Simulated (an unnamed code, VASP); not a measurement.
## TaSi4W in VASP and in the unnamed code

```
Ta Si W
1.0
     4.04703    0.00000    0.00000
     0.00000    4.04703    0.00000
     0.00000    0.00000    6.38453
Ta Si W
1 4 1
Direct
  0.50000 0.50000 0.77014
  0.00000 0.50000 0.50135
  0.50000 0.00000 0.50135
  0.00000 0.50000 0.03894
  0.50000 0.00000 0.03894
  0.50000 0.50000 0.27015
```

Alike in both runs: functional PBE; k mesh 4 × 4 × 3; occupations gaussian, width 0.2 eV; no spin polarisation.

The unnamed code relaxed the structure, and its values are those at the end. VASP's run is a single point on that final structure, the one shown.

|  | VASP | unnamed code |
| --- | --- | --- |
| version | VASP 6.6.1 | unnamed code |
| potentials or method | VASP PAW PBE potentials, release 64 (Ta_pv, Si, W_sv) | scalar-relativistic, plane waves, PAW |
| plane-wave cutoff (eV) | 500 | 420 |
| valence electrons in the cell | 41 | 43 |

|  | VASP | unnamed code | unnamed code less VASP |
| --- | --- | --- | --- |
| gap on the k mesh at the Fermi level (eV) | none | none | - |
| pressure (GPa) | 0.4 | 0.3 | -0.08 |
| rms of the force components (eV/Å) | 0.007 | 0.006 | -0.0004 |

A gap of «none» marks a metal or a gap that the smearing closes. VASP's potentials hold 41 valence electrons a cell and the unnamed code's 43, so a difference there can come from the potentials and not from the codes.

The k mesh is coarse, so the values compare programs but aren't converged. Neither program's run includes spin-orbit coupling.

Time and hardware:

- unnamed code: 26 s of wall time on 1 thread of an Intel Xeon at 2.7 GHz, started by `dft run input.yaml --threads 1 --pin off --max-ram 2560MiB --backend cpu --events-out ev --progress --plain --runs-dir out`.

Each time is that of a single run on a shared host, so it is rough. The unnamed code's time covers its whole relaxation, of 6 steps. The unnamed code was a development build. These times show the scale of the cost.
